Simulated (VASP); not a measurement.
# GaN (P1) in VASP: a series of runs

The runs below take GaN through single point, relaxation of cell and atoms, with r2SCAN.

Everything below comes from runs of VASP 6.6.1. Logs are shortened: lines on timing, memory, paths and dates and some standing lists are left out, and cuts for length are marked.

## Step 1: The cell of the first run

The typed cell holds 2 atoms: a = 3.160 Å, b = 3.174 Å, c = 3.160 Å, α = 57.50°, β = 58.33°, γ = 58.65°.

## Step 2: Single point, r2SCAN (atoms moved at random and the cell strained at random)

The input, POSCAR:

```
GaN
1.0
    0.0532394735      2.2371887773      2.2313388257
    2.2632443438      0.0602518525      2.2243264467
    2.2504050465      2.2173371010      0.0730911498
Ga N
1 1
Direct
    0.0610147814      0.0634169470     -0.0827767912
    0.6889852186      0.6865830530      0.8327767912
```

The input, INCAR.step1:

```
SYSTEM = GaN
PREC     = Accurate       ! precision mode
ENCUT    = 520            ! plane-wave cutoff, eV
ISMEAR   = 0              ! smearing method
SIGMA    = 0.05           ! smearing width, eV
LREAL    = .False.        ! projectors in reciprocal space
LASPH    = .True.         ! aspherical terms in the spheres
NELM     = 80             ! most SCF steps
NBANDS   = 16             ! bands
GGA      = PE             ! functional
ALGO     = Normal         ! electronic algorithm
EDIFF    = 1E-4           ! SCF threshold, eV
LWAVE    = .True.         ! write WAVECAR
LCHARG   = .False.        ! write CHGCAR
```

The input, INCAR.step2:

```
SYSTEM = GaN
PREC     = Accurate       ! precision mode
ENCUT    = 520            ! plane-wave cutoff, eV
EDIFF    = 1E-7           ! SCF threshold, eV
ISMEAR   = 0              ! smearing method
SIGMA    = 0.05           ! smearing width, eV
LREAL    = .False.        ! projectors in reciprocal space
LASPH    = .True.         ! aspherical terms in the spheres
NELM     = 80             ! most SCF steps
ALGO     = Normal         ! electronic algorithm
ISIF     = 2              ! what is computed and relaxed
LWAVE    = .False.        ! write WAVECAR
LCHARG   = .False.        ! write CHGCAR
METAGGA  = R2SCAN         ! meta-GGA
LMIXTAU  = .True.       
NBANDS   = 16             ! bands
ISTART   = 1
```

The input, KPOINTS:

```
Automatic mesh
0
Gamma
  8 8 8
  0 0 0
```

Potentials or basis: VASP PAW PBE potentials, release 64 (Ga_d, N).

The run is started by

```bash
> cat potpaw_PBE.64/Ga_d/POTCAR potpaw_PBE.64/N/POTCAR > POTCAR
> cp INCAR.step1 INCAR
> mpirun -np 1 vasp_std > vasp.out
> cp INCAR.step2 INCAR
> mpirun -np 1 vasp_std > vasp.out
```

OUTCAR:

```text
SYSTEM = GaN
   PREC = Accurate
   ENCUT = 520
   EDIFF = 1E-7
   ISMEAR = 0
   LREAL = .False.
   LASPH = .True.
   NELM = 80
   ISIF = 2
   METAGGA = R2SCAN
   ISTART = 1

 ion  position               nearest neighbor table
   1  0.061  0.063  0.917-   2 1.65   2 1.66   2 2.24   2 2.31
   2  0.689  0.687  0.833-   1 1.65   1 1.66   1 2.24   1 2.31

  LATTYP: Found a triclinic cell.
 ALAT       =     3.1021323432
 B/A-ratio  =     0.9820575656
 C/A-ratio  =     1.0187113322
 COS(alpha) =     0.0025955635
 COS(beta)  =     0.4863884589
 COS(gamma) =     0.4982908596

  Lattice vectors:

 A1 = (   2.2100048703,  -2.1769369248,  -0.0070123790)
 A2 = (   0.0128392973,  -2.1570852485,   2.1512352969)
 A3 = (  -0.0532394735,  -2.2371887773,  -2.2313388257)

Analysis of symmetry for initial positions (statically):
=====================================================================
 Subroutine PRICEL returns:
 Original cell was already a primitive cell.

 Routine SETGRP: Setting up the symmetry group for a
 triclinic supercell.

 Subroutine GETGRP returns: Found  1 space group operations
 (whereof  1 operations were pure point group operations)
 out of a pool of  2 trial point group operations.

The static configuration has the point symmetry C_1 .

Analysis of symmetry for dynamics (positions and initial velocities):
=====================================================================
 Subroutine PRICEL returns:
 Original cell was already a primitive cell.

 Routine SETGRP: Setting up the symmetry group for a
 triclinic supercell.

 Subroutine GETGRP returns: Found  1 space group operations
 (whereof  1 operations were pure point group operations)
 out of a pool of  2 trial point group operations.

The dynamic configuration has the point symmetry C_1 .

 Subroutine INISYM returns: Found  1 space group operations
 (whereof  1 operations are pure point group operations),
 and found     1 'primitive' translations

----------------------------------------------------------------------------------------

                                     Primitive cell

  volume of cell :      21.4613

  direct lattice vectors                    reciprocal lattice vectors
     0.053239474  2.237188777  2.231338826    -0.229607941  0.225532443  0.227516121
     2.263244344  0.060251853  2.224326447     0.222918401 -0.233794419  0.229088558
     2.250405047  2.217337101  0.073091150     0.225606229  0.229792708 -0.235778098

  length of vectors
     3.160177372  3.173883014  3.160102690     0.394142455  0.396022741  0.399116738

  position of ions in fractional coordinates (direct lattice)
     0.061014781  0.063416947  0.917223209
     0.688985219  0.686583053  0.832776791

  ion indices of the primitive-cell ions
   primitive index   ion index
                 1           1
                 2           2

----------------------------------------------------------------------------------------

 KPOINTS: Automatic mesh

Automatic generation of k-mesh.
 Grid dimensions read from file:
 generate k-points for:    8    8    8

 Generating k-lattice:

  Cartesian coordinates                     Fractional coordinates (reciprocal lattice)
    -0.028700993  0.028191555  0.028439515     0.125000000 -0.000000000 -0.000000000
     0.027864800 -0.029224302  0.028636070    -0.000000000  0.125000000 -0.000000000
     0.028200779  0.028724088 -0.029472262     0.000000000  0.000000000  0.125000000

  Length of vectors
     0.049267807  0.049502843  0.049889592

  Shift w.r.t. Gamma in fractional coordinates (k-lattice)
     0.000000000  0.000000000  0.000000000

 Subroutine IBZKPT returns following result:
 ===========================================

 Found    260 irreducible k-points:

 Following reciprocal coordinates:
            Coordinates               Weight
  0.000000  0.000000  0.000000      1.000000
  0.125000  0.000000 -0.000000      2.000000
  0.250000  0.000000 -0.000000      2.000000
  0.375000  0.000000 -0.000000      2.000000
  0.500000  0.000000 -0.000000      1.000000
  0.000000  0.125000  0.000000      2.000000
[... 16 lines left out ...]
  0.125000  0.375000  0.000000      2.000000
  0.250000  0.375000  0.000000      2.000000
 [... further k-points ...]
   k-points           NKPTS =    260   k-points in BZ     NKDIM =    260   number of bands    NBANDS=     16
   number of dos      NEDOS =    301   number of ions     NIONS =      2
   total plane-waves  NPLWV =  13824
   dimension x,y,z NGX =    24 NGY =   24 NGZ =   24
   dimension x,y,z NGXF=    48 NGYF=   48 NGZF=   48
   ions per type =               1   1
   NGX,Y,Z   is equivalent  to a cutoff of  12.63, 12.57, 12.63 a.u.
   NGXF,Y,Z  is equivalent  to a cutoff of  25.25, 25.14, 25.25 a.u.
 SYSTEM =  GaN
   PREC   = accura    normal or accurate (medium, high low for compatibility)
   ISTART =      1    job   : 0-new  1-cont  2-samecut
   ICHARG =      0    charge: 1-file 2-atom 10-const
   ISPIN  =      1    spin polarized calculation?
   LNONCOLLINEAR =      F non collinear calculations
   LSORBIT =      F    spin-orbit coupling
   LASPH  =      T    aspherical Exc in radial PAW
   ENCUT  =  520.0 eV  38.22 Ry    6.18 a.u.   5.88  5.90  5.88*2*pi/ulx,y,z
   NELM   =     80;   NELMIN=  2; NELMDL=  0     # of ELM steps
   EDIFF  = 0.1E-06   stopping-criterion for ELM
   LREAL  =      F    real-space projection
   EDIFFG = 0.1E-05   stopping-criterion for IOM
   NSW    =      0    number of steps for IOM
   IBRION =     -1    ionic relax: 0-MD 1-quasi-New 2-CG
   NFREE  =      0    steps in history (QN), initial steepest desc. (CG)
   ISIF   =      2    stress and relaxation
   ISYM   =      2    0-nonsym 1-usesym 2-fastsym
   POTIM  = 0.5000    time-step for ionic-motion
   TEBEG  =    0.0;   TEEND  =   0.0 temperature during run
   PSTRESS=    0.0 pullay stress
   NELECT =      18.0000    total number of electrons
   NUPDOWN=      -1.0000    fix difference up-down
   EMIN   =  10.00;   EMAX   =-10.00  energy-range for DOS
   EFERMI =   0.00;   METHOD = LEGACY
   ISMEAR =     0;   SIGMA  =   0.05  broadening in eV -4-tet -1-fermi 0-gaus
   EFERMI_NEDOS =   21; number of points for ismear=-14 and -15
   IALGO  =     38    algorithm
   IMIX   =      4    mixing-type and parameters
     AMIX     =   0.40;   BMIX     =  1.00
     AMIX_MAG =   1.60;   BMIX_MAG =  1.00
  volume/ion in A,a.u.               =      10.73        72.41
  Fermi-wavevector in a.u.,A,eV,Ry     =   1.543881  2.917512 32.430426  2.383569
  Thomas-Fermi vector in A             =   2.649481
   LORBIT       =      0    0 simple, 1 ext, 2 COOP (PROOUT), +10 PAW based schemes
   METAGGA = R2SCAN    functional components
   LHFCALC =     F    Hartree Fock is set to
   AEXX    =    0.0000 exact exchange contribution
   IVDW    =     0    specifies the selected vdW correction
   LEPSILON=     F    determine dielectric tensor
   LRPA    =     F    only Hartree local field effects (RPA)
 non-spin polarized calculation
 Gauss-broadening in eV      SIGMA  =   0.05
  energy-cutoff  :      520.00
  volume of cell :       21.46
 maximum number of plane-waves:       590
   NGX = 11   NGY = 11   NGZ = 11

 number of electron      17.9999996 magnetization

 Free energy of the ion-electron system (eV)
  ---------------------------------------------------
  ext. energy  EPLUGINS =         0.00000000
  ---------------------------------------------------
  free energy    TOTEN  =       -19.90434580 eV

  energy without entropy =      -19.90434580  energy(sigma->0) =      -19.90434580

 E-fermi :   6.4229     XC(G=0): -12.9575

 val. band max:        6.0952771058   @ k =   0.0000   0.0000   0.0000
 cond. band min:       8.4931849136   @ k =   0.0000   0.0000   0.0000
 fundamental gap:      2.3979078077
 Fermi energy:         6.4229307817

 k-point     1 :       0.0000    0.0000    0.0000
  band No.  band energies     occupation
      1     -12.4889      2.00000
      2      -8.7716      2.00000
      3      -8.4667      2.00000
      4      -8.2789      2.00000
      5      -8.2289      2.00000
      6      -7.9980      2.00000
[... 8 lines left out ...]
     15      24.4444      0.00000
     16      26.4760      0.00000

 k-point     2 :       0.1250    0.0000   -0.0000
  band No.  band energies     occupation
      1     -12.2506      2.00000
      2      -8.8135      2.00000
      3      -8.4501      2.00000
      4      -8.2854      2.00000
      5      -8.2422      2.00000
      6      -7.9012      2.00000
[... 8 lines left out ...]
     15      23.8864      0.00000
     16      24.6328      0.00000

 k-point     3 :       0.2500    0.0000   -0.0000
  band No.  band energies     occupation
      1     -11.6169      2.00000
      2      -8.8784      2.00000
      3      -8.4402      2.00000
      4      -8.3006      2.00000
      5      -8.2479      2.00000
      6      -7.6486      2.00000
[... 8 lines left out ...]
     15      23.0972      0.00000
     16      24.6586      0.00000

 k-point     4 :       0.3750    0.0000   -0.0000
  band No.  band energies     occupation
      1     -10.8939      2.00000
      2      -8.8614      2.00000
      3      -8.4702      2.00000
      4      -8.3093      2.00000
      5      -8.2122      2.00000
      6      -7.3202      2.00000
[... 8 lines left out ...]
     15      24.6888      0.00000
     16      26.6474      0.00000
[... 324 lines left out ...]
 k-point    22 :       0.0000    0.3750    0.0000
  band No.  band energies     occupation
      1     -10.8813      2.00000
      2      -8.8541      2.00000
      3      -8.4582      2.00000
      4      -8.3136      2.00000
      5      -8.2189      2.00000
      6      -7.3114      2.00000
[... 8 lines left out ...]
     15      24.6301      0.00000
     16      26.5978      0.00000

 k-point    23 :       0.1250    0.3750    0.0000
  band No.  band energies     occupation
      1     -11.3153      2.00000
      2      -8.8056      2.00000
      3      -8.4004      2.00000
      4      -8.3512      2.00000
      5      -8.1959      2.00000
      6      -7.0948      2.00000
[... 8 lines left out ...]
     15      25.2468      0.00000
     16      27.2398      0.00000

 k-point    24 :       0.2500    0.3750    0.0000
  band No.  band energies     occupation
      1     -11.5926      2.00000
      2      -8.6514      2.00000
      3      -8.4077      2.00000
      4      -8.2950      2.00000
      5      -8.1670      2.00000
      6      -6.7973      2.00000
[... 8 lines left out ...]
     15      28.9743      0.00000
     16      30.0368      0.00000

 [... further k-points ...]
[... 5 lines left out ...]
  --------------------------------------------------------------------------------------
  -------------------------------------------------------------------------------------
  Total        8.6067680      8.4590914      1.6269117     -7.7094835     -0.5199287      0.0134983
  in kB      642.5327791    631.5080798    121.4560564   -575.5465815    -38.8149481      1.0077088
  external PRESSURE =     465.1656384 kB  Pullay stress =       0.0000000 kB

 VOLUME and BASIS-vectors are now :
 -----------------------------------------------------------------------------
  energy-cutoff  :      520.00
  volume of cell :       21.46
      direct lattice vectors                 reciprocal lattice vectors
     0.053239474  2.237188777  2.231338826    -0.229607941  0.225532443  0.227516121
     2.263244344  0.060251853  2.224326447     0.222918401 -0.233794419  0.229088558
     2.250405047  2.217337101  0.073091150     0.225606229  0.229792708 -0.235778098

 POSITION                                       TOTAL-FORCE (eV/Angst)
 -----------------------------------------------------------------------------------
      2.21090      2.17412      0.34425        -0.947842     -0.101660     -5.354969
      3.46467      3.42930      3.12541         0.947842      0.101660      5.354969
 -----------------------------------------------------------------------------------
    total drift:                               -0.007470     -0.003471      0.006548

  FREE ENERGIE OF THE ION-ELECTRON SYSTEM (eV)
  ---------------------------------------------------
  free  energy   TOTEN  =       -19.9043457953 eV

  energy  without entropy=      -19.9043457953  energy(sigma->0) =      -19.90434580
```

It took 1.7 min on 1 thread of Intel Xeon 6975P-C (Granite Rapids), shared host; peak memory 0.21 GiB.

Results:

```yaml
Free_energy: -19.9043 eV
Pressure: 46.5 GPa
Largest_force: 5.439 eV/Å
Band_gap_on_the_k_mesh: 2.40 eV, direct
```

Forces on the atoms (eV/Å):
```
Ga  -0.948 -0.102 -5.355
N    0.948  0.102  5.355
```

Caveat: the cell differs from its parent crystal (atoms moved at random and the cell strained at random); the PAW data sets were made with another functional, which shifts forces and pressure a little.

## Step 3: Relaxation of cell and atoms, r2SCAN

POSCAR is that of step 2.

INCAR.step1: that of step 2 with these lines changed.

```diff
@@ -2,3 +2,3 @@
 PREC     = Accurate       ! precision mode
-ENCUT    = 520            ! plane-wave cutoff, eV
+ENCUT    = 600            ! plane-wave cutoff, eV
 ISMEAR   = 0              ! smearing method
@@ -8,3 +8,2 @@
 NELM     = 80             ! most SCF steps
-NBANDS   = 16             ! bands
 GGA      = PE             ! functional
```

The input, INCAR.step2:

```
SYSTEM = GaN
PREC     = Accurate       ! precision mode
ENCUT    = 600            ! plane-wave cutoff, eV
EDIFF    = 1E-7           ! SCF threshold, eV
ISMEAR   = 0              ! smearing method
SIGMA    = 0.05           ! smearing width, eV
LREAL    = .False.        ! projectors in reciprocal space
LASPH    = .True.         ! aspherical terms in the spheres
NELM     = 80             ! most SCF steps
ALGO     = Normal         ! electronic algorithm
ISIF     = 3              ! what is computed and relaxed
LWAVE    = .False.        ! write WAVECAR
LCHARG   = .False.        ! write CHGCAR
METAGGA  = R2SCAN         ! meta-GGA
LMIXTAU  = .True.       
IBRION   = 2              ! ionic algorithm
NSW      = 100            ! ionic steps
EDIFFG   = -0.01          ! ionic threshold
ISTART   = 1
```

KPOINTS is that of step 2.

Potentials or basis: VASP PAW PBE potentials, release 64 (Ga_d, N).

The run is started by

```bash
> cat potpaw_PBE.64/Ga_d/POTCAR potpaw_PBE.64/N/POTCAR > POTCAR
> cp INCAR.step1 INCAR
> mpirun -np 1 vasp_std > vasp.out
> cp INCAR.step2 INCAR
> mpirun -np 1 vasp_std > vasp.out
```

Run time: 47 min. Hardware: 1 thread of Intel Xeon 6975P-C (Granite Rapids), shared host; peak memory 0.3 GiB.

Results (log left out):

```
Free energy                            : -21.8967 eV
Relaxed volume                         : 11.44 Å³/atom
Relaxed cell                           : a = 3.187 Å, b = 3.186 Å, c = 3.185 Å, α = 60.04°, β = 60.04°, γ = 60.00°
Space group after relaxing (to 0.05 Å) : F-43m (No. 216)
Energy gained by relaxing              : 995.5 meV/atom
Ionic steps                            : 18
Pressure after relaxing                : 0.1 GPa
Largest force after relaxing           : 0.006 eV/Å
Band gap on the k mesh                 : 2.12 eV, direct
```

Forces on the atoms (eV/Å):
```
Ga   0.000  0.003  0.005
N    0.000 -0.003 -0.005
```

Stress tensor (GPa, compression positive):
```
0.10 0.06 0.11
0.06 0.10 0.03
0.11 0.03 0.02
```

The path:
| step | energy change (eV) | largest force (eV/Å) | pressure (GPa) | volume (Å³) |
| --- | --- | --- | --- | --- |
| 1 | 0.0000 | 5.4423 | 46.53 | 21.46 |
| 2 | -0.0629 | 2.0315 | -23.38 | 31.66 |
| 3 | -1.2582 | 2.2008 | -18.16 | 25.45 |
| 4 | -1.2773 | 2.3653 | -15.77 | 25.07 |
| 5 | -1.2805 | 2.5595 | -12.73 | 24.68 |
| 6 | -1.7745 | 1.3530 | 1.33 | 22.65 |
| 7 | -1.7755 | 1.4045 | 2.43 | 22.56 |
| 8 | -1.9265 | 0.5615 | 5.18 | 22.32 |
| 9 | -1.9323 | 0.2346 | 4.42 | 22.37 |
| 10 | -1.9733 | 0.1296 | -2.39 | 23.16 |
| 11 | -1.9740 | 0.1000 | -1.66 | 23.06 |
| 12 | -1.9853 | 0.0991 | 0.04 | 22.87 |
| 13 | -1.9860 | 0.1482 | 0.63 | 22.81 |
| 14 | -1.9902 | 0.1143 | 0.22 | 22.86 |
| 15 | -1.9902 | 0.1239 | 0.20 | 22.86 |
| 16 | -1.9908 | 0.0284 | -0.23 | 22.91 |
| 17 | -1.9909 | 0.0285 | -0.18 | 22.91 |
| 18 | -1.9910 | 0.0057 | 0.07 | 22.88 |

Final structure:
```xyz
2
Lattice="0.0015 2.2540 2.2525 2.2528 -0.0008 2.2526 2.2539 2.2508 -0.0034" Properties=species:S:1:pos:R:3 pbc="T T T"
Ga    2.2543    2.2533    4.5050
N     3.3811    3.3779    3.3763
```

Levels at points of the mesh, in eV from the valence-band top:
| k point | band 6 | band 7 | band 8 | band 9 | band 10 | band 11 | band 12 | band 13 |
| --- | --- | --- | --- | --- | --- | --- | --- | --- |
| (0.00, 0.00, 0.00) | -13.48 | 0.00 | 0.00 | 0.00 | 2.12 | 11.00 | 11.00 | 11.01 |
| (0.50, 0.00, 0.00) | -12.36 | -7.16 | -1.00 | -1.00 | 5.17 | 9.44 | 10.99 | 11.01 |
| (0.00, 0.50, 0.00) | -12.36 | -7.16 | -1.00 | -1.00 | 5.16 | 9.44 | 10.99 | 11.01 |
| (0.50, 0.50, 0.00) | -11.98 | -6.23 | -2.78 | -2.78 | 3.77 | 7.25 | 12.57 | 14.95 |
| (0.00, 0.00, 0.50) | -12.36 | -7.16 | -1.00 | -1.00 | 5.17 | 9.44 | 11.00 | 11.00 |
| (0.50, 0.00, 0.50) | -11.97 | -6.22 | -2.79 | -2.78 | 3.76 | 7.24 | 12.58 | 14.95 |
| (0.00, 0.50, 0.50) | -11.97 | -6.22 | -2.79 | -2.79 | 3.76 | 7.24 | 12.58 | 14.95 |
| (0.50, 0.50, 0.50) | -12.35 | -7.16 | -1.01 | -1.00 | 5.16 | 9.44 | 10.99 | 11.00 |

Caveat: the cell differs from its parent crystal (all atoms moved at random, sigma 0.25 Å a component, cell strained at random, sigma 0.03); the PAW data sets were made with another functional, which shifts forces and pressure a little.
